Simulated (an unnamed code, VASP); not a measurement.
## As2Se: VASP beside the unnamed code

Contents of INCAR:

```
PREC = Accurate ; ENCUT = 600
EDIFF = 1E-7 ; ISMEAR = 0
SIGMA = 0.1 ; LREAL = False
LASPH = True ; NELM = 60
ALGO = Normal ; ISIF = 3
LWAVE = False ; LCHARG = False
GGA = PS ; IBRION = 2
NSW = 100 ; EDIFFG = -0.005
```

The input KPOINTS:

```
regular mesh
0
Gamma
  6 6 6
```

POSCAR

```
As2Se
1.0
   -3.5294180000      3.5294180000      2.6535710000
    3.5294180000     -3.5294180000      2.6535710000
    3.5294180000      3.5294180000     -2.6535710000
As Se
4 2
Direct
    0.8547969690      0.1115193941      0.7198099559
    0.3359930755      0.0817708417      0.2363901210
    0.9083931367      0.6528921905      0.7608447094
    0.8551166252      0.1172837318      0.2698514220
    0.5001725364      0.4903716732      0.0285735723
    0.2827979745      0.7678689823      0.5319911299
```

Input for the unnamed code:

```yaml
crystal:
  lattice:
    - [-3.529418, 3.529418, 2.653571]
    - [3.529418, -3.529418, 2.653571]
    - [3.529418, 3.529418, -2.653571]
  atoms:
    - { symbol: As, position: [0.854796969, 0.1115193941, 0.7198099559] }
    - { symbol: As, position: [0.3359930755, 0.0817708417, 0.236390121] }
    - { symbol: As, position: [0.9083931367, 0.6528921905, 0.7608447094] }
    - { symbol: As, position: [0.8551166252, 0.1172837318, 0.269851422] }
    - { symbol: Se, position: [0.5001725364, 0.4903716732, 0.0285735723] }
    - { symbol: Se, position: [0.2827979745, 0.7678689823, 0.5319911299] }
basis:
  ecutwfc: 420
kpoints:
  mp_grid: { grid: [6, 6, 6] }
hamiltonian:
  xc: pbesol
scf:
  occupations: { method: gaussian, width: 0.1 }
output:
  forces: true
  stress: true
  eigenvalues: true
relax:
  adjacent_minimum: "off"
  f_tol: 0.005
  max_steps: 100
  cell: { stress_tol: 0.05 }
```

Alike in both runs: task relaxation of cell and atoms; functional PBEsol; k mesh 6 × 6 × 6; occupations gaussian, width 0.1 eV; no spin polarisation.

|  | VASP | unnamed code |
| --- | --- | --- |
| version | VASP 6.6.1 | unnamed code |
| potentials or method | VASP PAW PBE potentials, release 64 (As, Se) | scalar-relativistic, plane waves, PAW |
| plane-wave cutoff (eV) | 600 | 420 |
| valence electrons in the cell | 32 | 92 |

```csv
,VASP,unnamed code,unnamed code less VASP
"gap on the k mesh at the Fermi level, each at its own relaxed structure (eV)",none,none,-
relaxed volume (Å³/atom),21.86,21.83,-0.031
relaxed length of the cell vector where the two differ most in proportion (Å),5.606,5.601,-0.0055
```

VASP's potentials were made for PBE, not for PBEsol. A gap of «none» marks a metal or a gap that the smearing closes. VASP's potentials hold 32 valence electrons a cell and the unnamed code's 92, so a difference there can come from the potentials and not from the codes.

Run times:

- unnamed code: 16 min of wall time on 1 thread of an Intel Xeon at 2.7 GHz, started by `dft run input.yaml --threads 1 --pin off --max-ram 2560MiB --backend cpu --events-out ev --progress --plain --runs-dir out`.

Each time is that of a single run on a host shared with other jobs, which can slow it. The unnamed code's time covers its whole relaxation, of 10 steps. The unnamed code was a development build. These times show the scale of the cost.
